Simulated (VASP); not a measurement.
## SrO: single point with r2SCAN

The system is SrO.

```
O Sr
1.0
    10.24549    0.00000    0.00000
     0.00000   10.24549    0.00000
     0.00000    0.00000   10.24549
O Sr
32 32
Direct
  0.25000 0.00000 0.00000
  0.25000 0.00000 0.50000
  0.25000 0.50000 0.00000
  0.25000 0.50000 0.50000
  0.75000 0.00000 0.00000
  0.75000 0.00000 0.50000
  0.75000 0.50000 0.00000
  0.75000 0.50000 0.50000
  0.00000 0.25000 0.00000
  0.00000 0.25000 0.50000
  0.00000 0.75000 0.00000
  0.00000 0.75000 0.50000
  0.50000 0.25000 0.00000
  0.50000 0.25000 0.50000
  0.50000 0.75000 0.00000
  0.50000 0.75000 0.50000
  0.00000 0.00000 0.25000
  0.00000 0.00000 0.75000
  0.00000 0.50000 0.25000
  0.00000 0.50000 0.75000
  0.50000 0.00000 0.25000
  0.50000 0.00000 0.75000
  0.50000 0.50000 0.25000
  0.50000 0.50000 0.75000
  0.25000 0.25000 0.25000
  0.25000 0.25000 0.75000
  0.25000 0.75000 0.25000
  0.25000 0.75000 0.75000
  0.75000 0.25000 0.25000
  0.75000 0.25000 0.75000
  0.75000 0.75000 0.25000
  0.75000 0.75000 0.75000
  0.00000 0.00000 0.00000
  0.00000 0.00000 0.50000
  0.00000 0.50000 0.00000
  0.00000 0.50000 0.50000
  0.50000 0.00000 0.00000
  0.50000 0.00000 0.50000
  0.50000 0.50000 0.00000
  0.50000 0.50000 0.50000
  0.25000 0.25000 0.00000
  0.25000 0.25000 0.50000
  0.25000 0.75000 0.00000
  0.25000 0.75000 0.50000
  0.75000 0.25000 0.00000
  0.75000 0.25000 0.50000
  0.75000 0.75000 0.00000
  0.75000 0.75000 0.50000
  0.25000 0.00000 0.25000
  0.25000 0.00000 0.75000
  0.25000 0.50000 0.25000
  0.25000 0.50000 0.75000
  0.75000 0.00000 0.25000
  0.75000 0.00000 0.75000
  0.75000 0.50000 0.25000
  0.75000 0.50000 0.75000
  0.00000 0.25000 0.25000
  0.00000 0.25000 0.75000
  0.00000 0.75000 0.25000
  0.00000 0.75000 0.75000
  0.50000 0.25000 0.25000
  0.50000 0.25000 0.75000
  0.50000 0.75000 0.25000
  0.50000 0.75000 0.75000
```

```json
{
  "Program": "VASP 6.6.1",
  "Task": "single point",
  "Functional": "r2SCAN",
  "Potentials or basis": "VASP PAW PBE potentials, release 64 (O, Sr_sv)",
  "Cutoff": "770 eV",
  "k mesh": "1 × 1 × 1, shifted",
  "Occupations": "fermi-dirac, width 0.05 eV",
  "Spin": "no spin polarisation"
}
```

* Pressure: 2.6 GPa
* Band gap on the k mesh: 4.45 eV

Levels at points of the mesh, in eV from the valence-band top:
| k point | band 254 | band 255 | band 256 | band 257 | band 258 | band 259 |
| --- | --- | --- | --- | --- | --- | --- |
| (0.25, 0.25, 0.25) | -0.04 | 0.00 | 0.00 | 4.45 | 4.45 | 4.45 |

Run time: 14 min on 4 MPI ranks on Intel(R) Xeon(R) 6975P-C (Granite Rapids), on a shared host, peak memory 0.75 GiB a rank.

Caveat: the PAW data sets were made with another functional, which shifts forces and pressure a little; a shifted mesh leaves out Γ, where band edges can lie. A k mesh can miss the band edges.
